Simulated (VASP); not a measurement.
# HfH2 (Cm) in VASP: notebook

HfH2 is run at these levels: LDA; tasks: electric field gradients.

Program: VASP 6.6.1. These are calculated values, not measurements. Logs are shortened: lines on timing, memory, paths and dates and some standing lists are left out, and cuts for length are marked.

## 1. The cell of the first run

It takes space group Cm (No. 8, monoclinic). The conventional cell has a = 5.512 Å, b = 3.461 Å, c = 3.461 Å, α = 90.00°, β = 128.90°, γ = 90.00°. Hf (site symmetry m) has 8 H at 1.91 to 2.28 Å within 2.5 Å. H (site symmetry m) has 4 Hf at 1.94 to 2.28 Å and 6 H at 2.08 to 2.52 Å within 2.6 Å. Within 2.5 Å of H (site symmetry m) lie 4 Hf at 1.91 to 2.09 Å and 4 H at 2.08 to 2.38 Å.

## 2. Electric field gradients, LDA (shortest bond scaled by 1.12)

INCAR

```
PREC = Accurate
ENCUT = 520
EDIFF = 1E-8
ISMEAR = -1
SIGMA = 0.05
LREAL = F
LASPH = T
NELM = 80
ALGO = Normal
ISIF = 2
LWAVE = F
LCHARG = F
LEFG = T
NBANDS = 13
```

KPOINTS

```
Automatic mesh
0
Gamma
  11 11 11
```

POSCAR

```
HfH2
1.0
   -1.7307056792      1.7307056792      2.1447997069
    1.7307056792     -1.7307056792      2.1447997069
    1.7307056792      1.7307056792     -2.1447997069
Hf H
1 2
Direct
    0.0450000000      0.0150000000      0.0300000000
    0.2050000000      0.7350000000      0.4700000000
    0.7500000000      0.2500000000      0.5000000000
```

Potentials or basis: VASP PAW LDA potentials, release 64 (Hf_pv, H).

Started as:

```sh
$ cat potpaw_LDA.64/Hf_pv/POTCAR potpaw_LDA.64/H/POTCAR > POTCAR
$ mpirun -np 1 vasp_std > vasp.out
```

OUTCAR:

```text
PREC = Accurate
   ENCUT = 520
   EDIFF = 1E-8
   ISMEAR = -1
   LREAL = F
   LASPH = T
   NELM = 80
   ISIF = 2

 ion  position               nearest neighbor table
   1  0.045  0.015  0.030-   3 1.91   2 1.94   2 1.98   2 1.98   3 2.07   3 2.07   3 2.09   2 2.28

   2  0.205  0.735  0.470-   1 1.94   1 1.98   1 1.98   1 2.28
   3  0.750  0.250  0.500-   1 1.91   1 2.07   1 2.07   1 2.09

  LATTYP: Found a body centered tetragonal cell.
 ALAT       =     3.4614113584
 C/A-ratio  =     1.2392631125

  Lattice vectors:

 A1 = (  -1.7307056792,   1.7307056792,   2.1447997069)
 A2 = (   1.7307056792,  -1.7307056792,   2.1447997069)
 A3 = (   1.7307056792,   1.7307056792,  -2.1447997069)

Analysis of symmetry for initial positions (statically):
=====================================================================
 Subroutine PRICEL returns:
 Original cell was already a primitive cell.

 Routine SETGRP: Setting up the symmetry group for a
 body centered tetragonal supercell.

 Subroutine GETGRP returns: Found  2 space group operations
 (whereof  2 operations were pure point group operations)
 out of a pool of 16 trial point group operations.

The static configuration has the point symmetry C_1h.

Analysis of symmetry for dynamics (positions and initial velocities):
=====================================================================
 Subroutine PRICEL returns:
 Original cell was already a primitive cell.

 Routine SETGRP: Setting up the symmetry group for a
 body centered tetragonal supercell.

 Subroutine GETGRP returns: Found  2 space group operations
 (whereof  2 operations were pure point group operations)
 out of a pool of 16 trial point group operations.

The dynamic configuration has the point symmetry C_1h.

 Subroutine INISYM returns: Found  2 space group operations
 (whereof  2 operations are pure point group operations),
 and found     1 'primitive' translations

----------------------------------------------------------------------------------------

                                     Primitive cell

  volume of cell :      25.6976

  direct lattice vectors                    reciprocal lattice vectors
    -1.730705679  1.730705679  2.144799707     0.000000000  0.288899497  0.233122001
     1.730705679 -1.730705679  2.144799707     0.288899497  0.000000000  0.233122001
     1.730705679  1.730705679 -2.144799707     0.288899497  0.288899497  0.000000000

  length of vectors
     3.254358628  3.254358628  3.254358628     0.371226059  0.371226059  0.408565587

  position of ions in fractional coordinates (direct lattice)
     0.045000000  0.015000000  0.030000000
     0.205000000  0.735000000  0.470000000
     0.750000000  0.250000000  0.500000000

  ion indices of the primitive-cell ions
   primitive index   ion index
                 1           1
                 2           2
                 3           3

----------------------------------------------------------------------------------------

 KPOINTS: Automatic mesh

Automatic generation of k-mesh.
 Grid dimensions read from file:
 generate k-points for:   11   11   11

 Generating k-lattice:

  Cartesian coordinates                     Fractional coordinates (reciprocal lattice)
     0.000000000  0.026263591  0.021192909     0.090909091  0.000000000  0.000000000
     0.026263591  0.000000000  0.021192909     0.000000000  0.090909091  0.000000000
     0.026263591  0.026263591  0.000000000     0.000000000  0.000000000  0.090909091

  Length of vectors
     0.033747824  0.033747824  0.037142326

  Shift w.r.t. Gamma in fractional coordinates (k-lattice)
[... 42 lines left out ...]
 SYSTEM =  unknown system
   PREC   = accura    normal or accurate (medium, high low for compatibility)
   ISTART =      0    job   : 0-new  1-cont  2-samecut
   ICHARG =      2    charge: 1-file 2-atom 10-const
   ISPIN  =      1    spin polarized calculation?
   LNONCOLLINEAR =      F non collinear calculations
   LSORBIT =      F    spin-orbit coupling
   LASPH  =      T    aspherical Exc in radial PAW
   ENCUT  =  520.0 eV  38.22 Ry    6.18 a.u.   6.05  6.05  6.05*2*pi/ulx,y,z
   NELM   =     80;   NELMIN=  2; NELMDL= -5     # of ELM steps
   EDIFF  = 0.1E-07   stopping-criterion for ELM
   LREAL  =      F    real-space projection
   EDIFFG = 0.1E-06   stopping-criterion for IOM
   NSW    =      0    number of steps for IOM
   IBRION =     -1    ionic relax: 0-MD 1-quasi-New 2-CG
   NFREE  =      0    steps in history (QN), initial steepest desc. (CG)
   ISIF   =      2    stress and relaxation
   ISYM   =      2    0-nonsym 1-usesym 2-fastsym
   POTIM  = 0.5000    time-step for ionic-motion
   TEBEG  =    0.0;   TEEND  =   0.0 temperature during run
   PSTRESS=    0.0 pullay stress
   NELECT =      12.0000    total number of electrons
   NUPDOWN=      -1.0000    fix difference up-down
   EMIN   =  10.00;   EMAX   =-10.00  energy-range for DOS
   EFERMI =   0.00;   METHOD = LEGACY
   ISMEAR =    -1;   SIGMA  =   0.05  broadening in eV -4-tet -1-fermi 0-gaus
   EFERMI_NEDOS =   21; number of points for ismear=-14 and -15
   IALGO  =     38    algorithm
   IMIX   =      4    mixing-type and parameters
     AMIX     =   0.40;   BMIX     =  1.00
     AMIX_MAG =   1.60;   BMIX_MAG =  1.00
  volume/ion in A,a.u.               =       8.57        57.81
  Fermi-wavevector in a.u.,A,eV,Ry     =   1.270099  2.400139 21.948253  1.613151
  Thomas-Fermi vector in A             =   2.403104
   LORBIT       =      0    0 simple, 1 ext, 2 COOP (PROOUT), +10 PAW based schemes
   GGA     = CA    functional components
   LHFCALC =     F    Hartree Fock is set to
   AEXX    =    0.0000 exact exchange contribution
   IVDW    =     0    specifies the selected vdW correction
   LEPSILON=     F    determine dielectric tensor
   LRPA    =     F    only Hartree local field effects (RPA)
 non-spin polarized calculation
  energy-cutoff  :      520.00
  volume of cell :       25.70
 maximum number of plane-waves:       720
   NGX = 13   NGY = 13   NGZ = 13

 number of electron      12.0000001 magnetization

 Free energy of the ion-electron system (eV)
  ---------------------------------------------------
  ext. energy  EPLUGINS =         0.00000000
  ---------------------------------------------------
  free energy    TOTEN  =       -19.35094913 eV

  energy without entropy =      -19.34645510  energy(sigma->0) =      -19.34870212

 E-fermi :   5.3608     XC(G=0): -11.7163

 val. band max:        5.3562867281   @ k =  -0.0909   0.4545   0.0909
 cond. band min:       5.3647440560   @ k =  -0.1818   0.4545   0.1818
 fundamental gap:      0.0084573279
 Fermi energy:         5.3607743654

 k-point     1 :       0.0000    0.0000    0.0000
  band No.  band energies     occupation
      1     -25.3203      2.00000
      2     -25.3161      2.00000
      3     -25.2517      2.00000
      4      -5.9031      2.00000
      5       3.2705      2.00000
      6       4.8826      1.99986
      7       5.4088      0.55323
      8       6.4194      0.00000
      9       7.1462      0.00000
     10       8.6230      0.00000
     11      16.2964      0.00000
     12      17.0472      0.00000
     13      17.4351      0.00000
[... 354 lines left out ...]
  band No.  band energies     occupation
      1     -25.7401      2.00000
      2     -25.4371      2.00000
      3     -25.3038      2.00000
      4      -3.5554      2.00000
      5       0.0010      2.00000
      6       4.7345      1.99999
      7       6.2779      0.00000
      8       7.6761      0.00000
      9       8.9748      0.00000
     10      11.5045      0.00000
     11      14.0279      0.00000
     12      15.1900      0.00000
     13      17.0594      0.00000

 [... further k-points ...]

------------------------ aborting loop because EDIFF is reached ----------------------------------------

  FORCE on cell =-STRESS in cart. coord.  units (eV):
  Direction    XX          YY          ZZ          XY          YZ          ZX
  --------------------------------------------------------------------------------------
  -------------------------------------------------------------------------------------
  Total       -0.6242793     -0.3275956     -0.5440419      0.0000000      0.0055036      0.0000000
  in kB      -38.9221088    -20.4246869    -33.9195280      0.0000000      0.3431327      0.0000000
  external PRESSURE =     -31.0887745 kB  Pullay stress =       0.0000000 kB

 VOLUME and BASIS-vectors are now :
 -----------------------------------------------------------------------------
  energy-cutoff  :      520.00
  volume of cell :       25.70
      direct lattice vectors                 reciprocal lattice vectors
    -1.730705679  1.730705679  2.144799707     0.000000000  0.288899497  0.233122001
     1.730705679 -1.730705679  2.144799707     0.288899497  0.000000000  0.233122001
     1.730705679  1.730705679 -2.144799707     0.288899497  0.288899497  0.000000000

 POSITION                                       TOTAL-FORCE (eV/Angst)
 -----------------------------------------------------------------------------------
      0.00000      0.10384      0.06434         0.000000     -1.108362     -0.715974
      1.73071     -0.10384      1.00806         0.000000      0.593679      0.368954
     -0.00000      1.73071      1.07240         0.000000      0.514684      0.347019
 -----------------------------------------------------------------------------------
    total drift:                                0.000000     -0.000007     -0.000022

  FREE ENERGIE OF THE ION-ELECTRON SYSTEM (eV)
  ---------------------------------------------------
  free  energy   TOTEN  =       -19.3509491325 eV

  energy  without entropy=      -19.3464551007  energy(sigma->0) =      -19.34870212

 Electric field gradients (V/A^2)
---------------------------------------------------------------------
 ion       V_xx      V_yy      V_zz      V_xy      V_xz      V_yz
---------------------------------------------------------------------
   1      10.066    19.676   -29.742    -0.000    -0.000    21.411
   2       2.579    -2.380    -0.198     0.000     0.000    -4.554
   3      -1.788     2.036    -0.249     0.001     0.001     2.521
---------------------------------------------------------------------

 Electric field gradients after diagonalization (V/A^2)
 (convention: |V_zz| > |V_xx| > |V_yy|)
----------------------------------------------------------------------
 ion       V_xx      V_yy      V_zz     asymmetry (V_yy - V_xx)/ V_zz
----------------------------------------------------------------------
   1      27.662    10.066   -37.728       0.466
   2       3.394     2.579    -5.972       0.137
   3      -1.874    -1.788     3.662       0.024
----------------------------------------------------------------------

           NMR quadrupolar parameters

 Cq : quadrupolar parameter    Cq=e*Q*V_zz/h
 eta: asymmetry parameters     (V_yy - V_xx)/ V_zz
 Q  : nuclear electric quadrupole moment in mb (millibarn)
----------------------------------------------------------------------
 ion       Cq(MHz)       eta       Q (mb)
----------------------------------------------------------------------
   1      -0.091       0.466       1.000
   2      -0.014       0.137       1.000
   3       0.009       0.024       1.000
----------------------------------------------------------------------
```

Run time: 2.7 min. Hardware: 1 thread of Oxide Virtual Turin-like, shared host; peak memory 0.19 GiB.

What came out:

```
Free energy            : -19.3509 eV
Pressure               : -3.1 GPa
Largest force          : 1.320 eV/Å
Band gap on the k mesh : zero (band 6 reaches 5.76 eV, above the bottom of band 7 at 5.07 eV)
```

Forces on the atoms (eV/Å):
```
Hf   0.000 -1.108 -0.716
H    0.000  0.594  0.369
H    0.000  0.515  0.347
```

Stress tensor (GPa, compression positive):
```
-3.89  0.00  0.00
 0.00 -2.04  0.03
 0.00  0.03 -3.39
```

Levels at points of the mesh, in eV from the Fermi level:
| k point | band 4 | band 5 | band 6 | band 7 | band 8 | band 9 |
| --- | --- | --- | --- | --- | --- | --- |
| (0.00, 0.00, 0.00) | -11.26 | -2.09 | -0.48 | 0.05 | 1.06 | 1.79 |

Electric field gradients, principal values (V/Å²):
```tsv
atom	least	middle	greatest (by size)
1 Hf	10.066	27.662	-37.728
2 H	2.579	3.394	-5.972
3 H	-1.788	-1.874	3.662
```

Caveat: the cell differs from its parent crystal (shortest bond scaled by 1.12); without QUAD_EFG the Cq values of the log hold for a quadrupole moment of 1 mb, not for the nuclei; spin-orbit coupling is left out, which moves the levels of the heavy elements; forces of over 1 eV/Å act on the atoms, so gaps and moduli don't describe the material at rest.

[end of part 1 of 2]
